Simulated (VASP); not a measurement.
**Sn: single point with PBE**

The system is Sn.

```
Sn
1.0
     0.04795    3.33241    3.33241
     3.33241    0.04795    3.33241
     3.33241    3.33241    0.04795
Sn
2
Direct
  0.00117 0.00117 0.00117
  0.24883 0.24883 0.24883
```

This cell differs from its parent crystal: strain along [111] +2.2%.

- Program: VASP 6.6.1
- Task: single point
- Functional: PBE
- Potentials or basis: VASP PAW PBE potentials, release 64 (Sn_d)
- Cutoff: 500 eV
- k mesh: 6 × 6 × 6
- Occupations: fermi-dirac, width 0.02 eV
- Spin: no spin polarisation

* Pressure: 0.7 GPa
* Largest force: 0.010 eV/Å
* Band gap on the k mesh: zero (bands 14 and 15 overlap by 0.32 eV)

Forces in eV/Å, atoms in the order of the input:
```
Sn  -0.006 -0.006 -0.006
Sn   0.006  0.006  0.006
```

Stress tensor (GPa, compression positive):
```
 0.66 -0.35 -0.35
-0.35  0.66 -0.35
-0.35 -0.35  0.66
```

Levels at points of the mesh, in eV from the Fermi level:
```
           k point  band 11  band 12  band 13  band 14  band 15  band 16  band 17  band 18
(0.00, 0.00, 0.00)   -10.07    -0.89     0.13     0.30     0.30     2.24     2.35     2.35
(0.50, 0.00, 0.00)    -8.53    -5.92    -0.94    -0.85    -0.02     3.33     3.35     5.81
(0.50, 0.50, 0.00)    -7.18    -7.14    -2.18    -2.05     0.95     1.14     7.47     7.52
(0.50, 0.50, 0.50)    -8.63    -5.96    -0.78    -0.78     0.23     3.43     3.43     5.93
```

It took 39 s on 1 thread of Intel(R) Xeon(R) Processor (Emerald Rapids), on a shared host, peak memory 0.21 GiB.

Caveat: the cell differs from its parent crystal (strain along [111] +2.2%); spin-orbit coupling is left out, which moves the levels of the heavy elements.
